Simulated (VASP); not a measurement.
# Co (Fd-3m) in VASP: a series of runs

Co is run at these levels: PBE; tasks: single point.

Program: VASP 6.6.1. These are calculated values, not measurements. Logs are shortened: lines on timing, memory, paths and dates and some standing lists are left out, and cuts for length are marked.

## 1. The cell of the first run

The structure is cubic, space group Fd-3m (No. 227). Conventional cell: a = 6.477 Å, b = 6.477 Å, c = 6.477 Å, α = 90.00°, β = 90.00°, γ = 90.00°. Co (site symmetry -3m) has 12 Co at 2.29 to 2.69 Å within 3.0 Å. Within 3.5 Å of Co (site symmetry -43m) lie 16 Co at 2.69 to 2.80 Å.

This isn't the form of Co at room conditions, which is hcp.

## 2. Single point, PBE, collinear spin, ferromagnetic start

Input file INCAR:

```
SYSTEM = Co
PREC = Accurate
ENCUT = 690
EDIFF = 1E-6
ISMEAR = -1
SIGMA = 0.05
LREAL = .False.
LASPH = .True.
NELM = 200
ALGO = Normal
ISIF = 2
LWAVE = .False.
LCHARG = .True.
ISPIN = 2
MAGMOM = 2 2 2 2 2 2
LORBIT = 11
LMAXMIX = 4
GGA = PE
LELF = .True.
LVHAR = .True.
NBANDS = 64
GGA_COMPAT = .False.
```

Input file KPOINTS:

```
regular mesh
0
Gamma
  7 7 7
  0 0 0
```

Input file POSCAR:

```
Co
1.0
    0.0000000000      3.2386794787      3.2386794787
    3.2386794787      0.0000000000      3.2386794787
    3.2386794787      3.2386794787      0.0000000000
Co
6
Direct
    0.1250000000      0.1250000000      0.1250000000
    0.6250000000      0.1250000000      0.1250000000
    0.1250000000      0.6250000000      0.1250000000
    0.1250000000      0.1250000000      0.6250000000
    0.5000000000      0.5000000000      0.5000000000
    0.7500000000      0.7500000000      0.7500000000
```

Potentials or basis: VASP PAW PBE potentials, release 64 (Co_sv).

Run with:

```
$ cat potpaw_PBE.64/Co_sv/POTCAR > POTCAR
$ mpirun -np 1 vasp_std > vasp.out
```

OUTCAR:

```text
SYSTEM = Co
   PREC = Accurate
   ENCUT = 690
   EDIFF = 1E-6
   ISMEAR = -1
   LREAL = .False.
   LASPH = .True.
   NELM = 200
   ISIF = 2
   ISPIN = 2
   LORBIT = 11
   GGA = PE

 ion  position               nearest neighbor table
   1  0.125  0.125  0.125-   2 2.29   3 2.29   4 2.29   4 2.29   3 2.29   2 2.29
   2  0.625  0.125  0.125-   1 2.29   4 2.29   3 2.29   1 2.29   3 2.29   4 2.29
   3  0.125  0.625  0.125-   1 2.29   4 2.29   1 2.29   2 2.29   4 2.29   2 2.29
   4  0.125  0.125  0.625-   1 2.29   1 2.29   2 2.29   3 2.29   3 2.29   2 2.29
   5  0.500  0.500  0.500-
   6  0.750  0.750  0.750-

  LATTYP: Found a face centered cubic cell.
 ALAT       =     6.4773589574

  Lattice vectors:

 A1 = (   0.0000000000,   3.2386794787,   3.2386794787)
 A2 = (   3.2386794787,   0.0000000000,   3.2386794787)
 A3 = (   3.2386794787,   3.2386794787,   0.0000000000)

Analysis of symmetry for initial positions (statically):
=====================================================================
 Subroutine PRICEL returns:
 Original cell was already a primitive cell.

 Routine SETGRP: Setting up the symmetry group for a
 face centered cubic supercell.

 Subroutine GETGRP returns: Found 48 space group operations
 (whereof 24 operations were pure point group operations)
 out of a pool of 48 trial point group operations.

The static configuration has the point symmetry T_d .
 The point group associated with its full space group is O_h .

Analysis of symmetry for dynamics (positions and initial velocities):
=====================================================================
 Subroutine PRICEL returns:
 Original cell was already a primitive cell.

 Routine SETGRP: Setting up the symmetry group for a
 face centered cubic supercell.

 Subroutine GETGRP returns: Found 48 space group operations
 (whereof 24 operations were pure point group operations)
 out of a pool of 48 trial point group operations.

The dynamic configuration has the point symmetry T_d .
 The point group associated with its full space group is O_h .

Analysis of structural, dynamic, and magnetic symmetry:
=====================================================================
 Subroutine PRICEL returns:
 Original cell was already a primitive cell.

 Routine SETGRP: Setting up the symmetry group for a
 face centered cubic supercell.

 Subroutine GETGRP returns: Found 48 space group operations
 (whereof 24 operations were pure point group operations)
 out of a pool of 48 trial point group operations.

The overall configuration has the point symmetry T_d .
 The point group associated with its full space group is O_h .

 Subroutine INISYM returns: Found 48 space group operations
 (whereof 24 operations are pure point group operations),
 and found     1 'primitive' translations

----------------------------------------------------------------------------------------

                                     Primitive cell

  volume of cell :      67.9413

  direct lattice vectors                    reciprocal lattice vectors
     0.000000000  3.238679479  3.238679479    -0.154383910  0.154383910  0.154383910
     3.238679479  0.000000000  3.238679479     0.154383910 -0.154383910  0.154383910
     3.238679479  3.238679479  0.000000000     0.154383910  0.154383910 -0.154383910

  length of vectors
     4.580184443  4.580184443  4.580184443     0.267400775  0.267400775  0.267400775

  position of ions in fractional coordinates (direct lattice)
     0.125000000  0.125000000  0.125000000
     0.625000000  0.125000000  0.125000000
     0.125000000  0.625000000  0.125000000
     0.125000000  0.125000000  0.625000000
     0.500000000  0.500000000  0.500000000
     0.750000000  0.750000000  0.750000000

  ion indices of the primitive-cell ions
   primitive index   ion index
                 1           1
                 2           2
                 3           3
                 4           4
                 5           5
                 6           6

[... 32 lines left out ...]
  0.142857  0.142857  0.000000      6.000000
  0.285714  0.142857  0.000000     24.000000
[... 12 lines left out ...]
 -0.428571  0.428571  0.142857     24.000000
 -0.285714  0.428571  0.142857     24.000000
   k-points           NKPTS =     20   k-points in BZ     NKDIM =     20   number of bands    NBANDS=     64
   number of dos      NEDOS =    301   number of ions     NIONS =      6
   total plane-waves  NPLWV =  64000
   dimension x,y,z NGX =    40 NGY =   40 NGZ =   40
   dimension x,y,z NGXF=    80 NGYF=   80 NGZF=   80
   ions per type =               6
   NGX,Y,Z   is equivalent  to a cutoff of  14.52, 14.52, 14.52 a.u.
   NGXF,Y,Z  is equivalent  to a cutoff of  29.04, 29.04, 29.04 a.u.
 SYSTEM =  Co
   PREC   = accura    normal or accurate (medium, high low for compatibility)
   ISTART =      0    job   : 0-new  1-cont  2-samecut
   ICHARG =      2    charge: 1-file 2-atom 10-const
   ISPIN  =      2    spin polarized calculation?
   LNONCOLLINEAR =      F non collinear calculations
   LSORBIT =      F    spin-orbit coupling
   LASPH  =      T    aspherical Exc in radial PAW
   ENCUT  =  690.0 eV  50.71 Ry    7.12 a.u.   9.81  9.81  9.81*2*pi/ulx,y,z
   NELM   =    200;   NELMIN=  2; NELMDL= -5     # of ELM steps
   EDIFF  = 0.1E-05   stopping-criterion for ELM
   LREAL  =      F    real-space projection
   EDIFFG = 0.1E-04   stopping-criterion for IOM
   NSW    =      0    number of steps for IOM
   IBRION =     -1    ionic relax: 0-MD 1-quasi-New 2-CG
   NFREE  =      0    steps in history (QN), initial steepest desc. (CG)
   ISIF   =      2    stress and relaxation
   ISYM   =      2    0-nonsym 1-usesym 2-fastsym
   POTIM  = 0.5000    time-step for ionic-motion
   TEBEG  =    0.0;   TEEND  =   0.0 temperature during run
   PSTRESS=    0.0 pullay stress
   NELECT =     102.0000    total number of electrons
   NUPDOWN=      -1.0000    fix difference up-down
   EMIN   =  10.00;   EMAX   =-10.00  energy-range for DOS
   EFERMI =   0.00;   METHOD = LEGACY
   ISMEAR =    -1;   SIGMA  =   0.05  broadening in eV -4-tet -1-fermi 0-gaus
   EFERMI_NEDOS =   21; number of points for ismear=-14 and -15
   IALGO  =     38    algorithm
   IMIX   =      4    mixing-type and parameters
     AMIX     =   0.40;   BMIX     =  1.00
     AMIX_MAG =   1.60;   BMIX_MAG =  1.00
  volume/ion in A,a.u.               =      11.32        76.42
  Fermi-wavevector in a.u.,A,eV,Ry     =   1.874550  3.542385 47.810001  3.513936
  Thomas-Fermi vector in A             =   2.919459
   LORBIT       =     11    0 simple, 1 ext, 2 COOP (PROOUT), +10 PAW based schemes
   GGA     = PE    functional components
   LHFCALC =     F    Hartree Fock is set to
   AEXX    =    0.0000 exact exchange contribution
   IVDW    =     0    specifies the selected vdW correction
   LEPSILON=     F    determine dielectric tensor
   LRPA    =     F    only Hartree local field effects (RPA)
 spin polarized calculation
  energy-cutoff  :      690.00
  volume of cell :       67.94
 maximum number of plane-waves:      2810
   NGX = 19   NGY = 19   NGZ = 19

 number of electron     102.0000120 magnetization      10.0341509

 number of electron     102.0000120 magnetization       9.9683768

 Free energy of the ion-electron system (eV)
  ---------------------------------------------------
  ext. energy  EPLUGINS =         0.00000000
  ---------------------------------------------------
  free energy    TOTEN  =       -41.54539734 eV

  energy without entropy =      -41.48403042  energy(sigma->0) =      -41.51471388

 E-fermi :  11.7035     XC(G=0): -13.5966

 val. band max:       11.6948571810   @ k =  -0.4286   0.2857   0.0000
 cond. band min:      11.7173898316   @ k =  -0.2857   0.4286   0.1429
 fundamental gap:      0.0225326507
 Fermi energy:        11.7035117944

 spin component 1

 k-point     1 :       0.0000    0.0000    0.0000
  band No.  band energies     occupation
      1     -84.8457      1.00000
      2     -84.7443      1.00000
      3     -84.7443      1.00000
      4     -84.7443      1.00000
      5     -84.5377      1.00000
      6     -84.5316      1.00000
[... 1309 lines left out ...]
     62      18.8518      0.00000
     63      22.2566      0.00000
 Fermi energy:        11.7035117944

 spin component 2

 k-point     1 :       0.0000    0.0000    0.0000
  band No.  band energies     occupation
      1     -82.7539      1.00000
      2     -82.6456      1.00000
      3     -82.6456      1.00000
      4     -82.6456      1.00000
      5     -82.3666      1.00000
      6     -82.3599      1.00000
[... 1309 lines left out ...]
     62      19.5619      0.00000
     63      22.7208      0.00000
 [bands above 63 left out]

------------------------ aborting loop because EDIFF is reached ----------------------------------------

  FORCE on cell =-STRESS in cart. coord.  units (eV):
  Direction    XX          YY          ZZ          XY          YZ          ZX
  --------------------------------------------------------------------------------------
  -------------------------------------------------------------------------------------
  Total        0.4590896      0.4590896      0.4590896      0.0000000      0.0000000      0.0000000
  in kB       10.8261530     10.8261530     10.8261530      0.0000000      0.0000000      0.0000000
  external PRESSURE =      10.8261530 kB  Pullay stress =       0.0000000 kB

 VOLUME and BASIS-vectors are now :
 -----------------------------------------------------------------------------
  energy-cutoff  :      690.00
  volume of cell :       67.94
      direct lattice vectors                 reciprocal lattice vectors
     0.000000000  3.238679479  3.238679479    -0.154383910  0.154383910  0.154383910
     3.238679479  0.000000000  3.238679479     0.154383910 -0.154383910  0.154383910
     3.238679479  3.238679479  0.000000000     0.154383910  0.154383910 -0.154383910

 POSITION                                       TOTAL-FORCE (eV/Angst)
 -----------------------------------------------------------------------------------
      0.80967      0.80967      0.80967         0.000000     -0.000000      0.000000
      0.80967      2.42901      2.42901         0.000000     -0.000000      0.000000
      2.42901      0.80967      2.42901        -0.000000     -0.000000      0.000000
      2.42901      2.42901      0.80967        -0.000000     -0.000000      0.000000
      3.23868      3.23868      3.23868         0.000000      0.000000      0.000000
      4.85802      4.85802      4.85802        -0.000000     -0.000000     -0.000000
 -----------------------------------------------------------------------------------
    total drift:                                0.000000     -0.000000      0.000000

  FREE ENERGIE OF THE ION-ELECTRON SYSTEM (eV)
  ---------------------------------------------------
  free  energy   TOTEN  =       -41.5453973447 eV

  energy  without entropy=      -41.4840304185  energy(sigma->0) =      -41.51471388

 total charge

# of ion       s       p       d       tot
------------------------------------------
    1        2.271   6.135   6.712  15.118
    2        2.271   6.135   6.712  15.118
    3        2.271   6.135   6.712  15.118
    4        2.271   6.135   6.712  15.118
    5        2.194   6.080   6.675  14.949
    6        2.194   6.080   6.675  14.949
--------------------------------------------------
tot         13.471  36.702  40.197  90.370

 magnetization (x)

# of ion       s       p       d       tot
------------------------------------------
    1       -0.002  -0.015   1.718   1.701
    2       -0.002  -0.015   1.718   1.701
    3       -0.002  -0.015   1.718   1.701
    4       -0.002  -0.015   1.718   1.701
    5       -0.002  -0.010   1.800   1.787
    6       -0.002  -0.010   1.800   1.787
--------------------------------------------------
tot         -0.013  -0.081  10.472  10.377
```

Run time: 5.6 min. Hardware: 1 thread of Intel Xeon Platinum 8488C (Sapphire Rapids), shared host; peak memory 0.38 GiB.

Results:

```
Free energy                                           : -41.5454 eV
Pressure                                              : 1.1 GPa
Band gap on the k mesh                                : zero (filled and empty bands overlap)
Net moment                                            : 9.97 μB per cell
Site moments                                          : Co +1.70, +1.79 (each value once) μB
Valence electrons inside the program's atomic spheres : Co 15.12, 14.95 (each value once)
```

Levels at points of the mesh, in eV from the Fermi level:
Spin up:
```tsv
k point	band 54	band 55	band 56	band 57	band 58	band 59
(0.00, 0.00, 0.00)	-0.26	-0.26	1.05	2.62	2.62	2.62
```
Spin down:
```
           k point  band 44  band 45  band 46  band 47  band 48  band 49
(0.00, 0.00, 0.00)    -0.52     0.14     0.14     0.14     0.59     0.59
```

## 3. Single point, PBE, collinear spin, ferromagnetic start

This run uses another cell than the first one, of 10.44 Å³/atom.

Input file INCAR:

```
PREC = Accurate ; ENCUT = 520
EDIFF = 1E-7 ; ISMEAR = -1
SIGMA = 0.05 ; LREAL = False
LASPH = True ; NELM = 150
ALGO = Normal ; ISIF = 2
LWAVE = False ; LCHARG = False
ISPIN = 2 ; MAGMOM = 2 2 2 2 2 2
LORBIT = 11 ; LMAXMIX = 4
GGA = PE ; NBANDS = 40
```

Input file KPOINTS:

```
Automatic mesh
0
Gamma
  7 7 7
```

POSCAR, as its differences from that of step 2:

```diff
@@ -2,5 +2,5 @@
 1.0
-    0.0000000000      3.2386794787      3.2386794787
-    3.2386794787      0.0000000000      3.2386794787
-    3.2386794787      3.2386794787      0.0000000000
+    0.0000000000      3.1516926827      3.1516926827
+    3.1516926827      0.0000000000      3.1516926827
+    3.1516926827      3.1516926827      0.0000000000
 Co
```

Potentials or basis: VASP PAW PBE potentials, release 64 (Co).

Run with:

```
$ cat potpaw_PBE.64/Co/POTCAR > POTCAR
$ mpirun -np 1 vasp_std > vasp.out
```

Wall time 1.8 min (1 thread of AMD EPYC 9R45 (Zen 5), shared host); peak memory 0.24 GiB.

The run converged. Its results:

| Property | Result |
| --- | --- |
| Free energy | -40.6938 eV |
| Pressure | 21.4 GPa |
| Net moment | 9.70 μB per cell |
| Site moments | Co +1.58, +1.70 (each value once) μB |
| Valence electrons inside the program's atomic spheres | Co 8.59, 8.11 (each value once) |

Levels at points of the mesh, in eV from the Fermi level:
Spin up:
```csv
k point,band 28,band 29,band 30,band 31,band 32,band 33,band 34,band 35,band 36,band 37
"(0.00, 0.00, 0.00)",-1.05,-0.05,-0.05,-0.05,1.34,2.94,2.94,2.94,6.84,6.84
```
Spin down:
```csv
k point,band 18,band 19,band 20,band 21,band 22,band 23,band 24,band 25,band 26,band 27
"(0.00, 0.00, 0.00)",-0.97,-0.60,-0.60,0.12,0.12,0.12,0.62,0.62,0.62,0.96
```

Caveat: the cell stands under pressure.

The gap in the log of VASP goes by the Fermi energy; the results here count the filled bands.